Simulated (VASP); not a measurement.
Sn, 1 atom in the cell. Symmetry: Im-3m, No. 229, cubic system. Conventional cell: a = 3.789 Å, b = 3.789 Å, c = 3.789 Å, α = 90.00°, β = 90.00°, γ = 90.00°. Within 4.3 Å of Sn (site symmetry m-3m) lie 14 Sn at 3.28 to 3.79 Å. This isn't the form of Sn at room conditions, which is tetragonal (white tin).

- Program: VASP 6.6.1
- Task: band structure
- Functional: PBEsol
- Potentials or basis: VASP PAW PBE potentials, release 64 (Sn_d)
- Cutoff: 480 eV
- k mesh: 23 × 23 × 23
- Occupations: gaussian, width 0.04 eV
- Spin: no spin polarisation
- Tolerance level: standard
- Purpose: bands
- Route: KPOINTS_OPT
- Further INCAR settings: ALGO = Normal; EDIFF = 1e-07; NBANDS = 18

Potentials or basis: VASP PAW PBE potentials, release 64 (Sn_d).

Launch:

```bash
$ cat potpaw_PBE.64/Sn_d/POTCAR > POTCAR
$ mpirun -np 1 vasp_std > vasp.out
```

Hardware: 1 thread of Intel(R) Xeon(R) 6975P-C (Granite Rapids), on a shared host.

Problem. How long does it take, and how much memory?

Solution. It took 37 s on 1 thread of Intel(R) Xeon(R) 6975P-C (Granite Rapids) (shared host), peak memory 0.32 GiB. Counts: k points 364.
